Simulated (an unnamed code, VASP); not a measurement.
# Two plane-wave programs on Co

```
CELL_PARAMETERS angstrom
0.00000 1.78440 1.78440
3.56880 0.00000 3.56880
1.78440 1.78440 0.00000
ATOMIC_POSITIONS crystal
Co 0.00000 0.00000 0.00000
Co 0.00000 0.50000 0.00000
```

Alike in both runs: task single point; functional HSE06; k mesh 6 × 3 × 6; occupations gaussian, width 0.1 eV; collinear spin.

|  | VASP | unnamed code |
| --- | --- | --- |
| version | VASP 6.6.1 | unnamed code |
| potentials or method | VASP PAW PBE potentials, release 64 (Co) | PAW, plane waves, scalar-relativistic |
| plane-wave cutoff (eV) | 520 | 420 |
| valence electrons in the cell | 18 | 34 |

The unnamed code gave:

```
pressure (GPa)                                                : 7.5
traceless stress, the component that is largest in VASP (GPa) : -13.20
net moment per atom (μB)                                      : 0.05
size of the moment on the site where the two differ most (μB) : 2.22
```

Task: Which values does VASP return?

Result: Pressure (GPa): 7.1; traceless stress, the component that is largest in VASP (GPa): -12.60; net moment per atom (μB): 0.00; size of the moment on the site where the two differ most (μB): 2.12.

Site moments also hang on the region over which each program counts them. With one functional, cell and mesh, what is left measures potentials, basis and numerics. VASP's potentials hold 18 valence electrons a cell and the unnamed code's 34, so a difference there can come from the potentials and not from the codes. The unnamed code's warnings: filled band counts differ across k points, stability check not made, stress exchange threshold loose, stress scf threshold loose.

The k mesh is coarse, so the values compare programs but aren't converged.

How long it took:

|  | VASP | unnamed code |
| --- | --- | --- |
| wall time | not given | 23 s |
| run on | 1 core | 4 threads |
| processor | Intel Xeon Platinum 8488C (Sapphire Rapids) | Arm Neoverse V1 |
| launch command | `mpirun -np 1 vasp_std > vasp.out` | `dft run input.yaml --threads 4 --pin off --max-ram 10240MiB --backend cpu --events-out ev --progress --plain --runs-dir out` |

Each run was timed once on a shared host, so it is rough. A run may also have computed things that aren't shown. The unnamed code was a development build. These times show the scale of the cost.
